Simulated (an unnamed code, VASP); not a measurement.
**Sr2Ga: VASP beside the unnamed code**

```xyz
3
Lattice="4.2075 0.0000 0.0000 -2.1038 3.6438 0.0000 0.0000 0.0000 8.1427" Properties=species:S:1:pos:R:3 pbc="T T T"
Sr    0.0000    2.4292    2.1820
Sr    2.1038    1.2146    5.9607
Ga    0.0000    0.0000    0.0000
```

Change from the starting cell: species swapped into the PtSe2 type (P-3m1, No. 164).

Alike in both runs: functional PBE; k mesh 12 × 12 × 6; occupations gaussian, width 0.1 eV; no spin polarisation.

The unnamed code relaxed the structure, and its values are those at the end. VASP's run is a single point on that final structure, the one shown.

|  | VASP | unnamed code |
| --- | --- | --- |
| version | VASP 6.6.1 | unnamed code |
| potentials or method | VASP PAW PBE potentials, release 64 (Sr_sv, Ga_d) | scalar-relativistic, plane waves, PAW |
| plane-wave cutoff (eV) | 520 | 420 |
| valence electrons in the cell | 33 | 33 |

```csv
,VASP,unnamed code,unnamed code less VASP
gap on the k mesh at the Fermi level (eV),none,none,-
pressure (GPa),0.0,0.0,-0.03
```

A gap of «none» marks a metal or a gap that the smearing closes. With one functional, cell and mesh, what is left measures potentials, basis and numerics.

How long it took:

|  | VASP | unnamed code |
| --- | --- | --- |
| wall time | not given | 78 s |
| run on | 1 core | 1 thread |
| processor | virtual AMD Turin | AMD EPYC 7B13 (Zen 3) |
| launch command | `mpirun -np 1 vasp_std > vasp.out` | `dft run input.yaml --threads 1 --pin off --max-ram 2560MiB --backend cpu --events-out ev --progress --plain --runs-dir out` |

Each run was timed once on a host shared with other jobs, which can slow it. The unnamed code's time covers its whole relaxation, of 7 steps. The unnamed code was a development build.
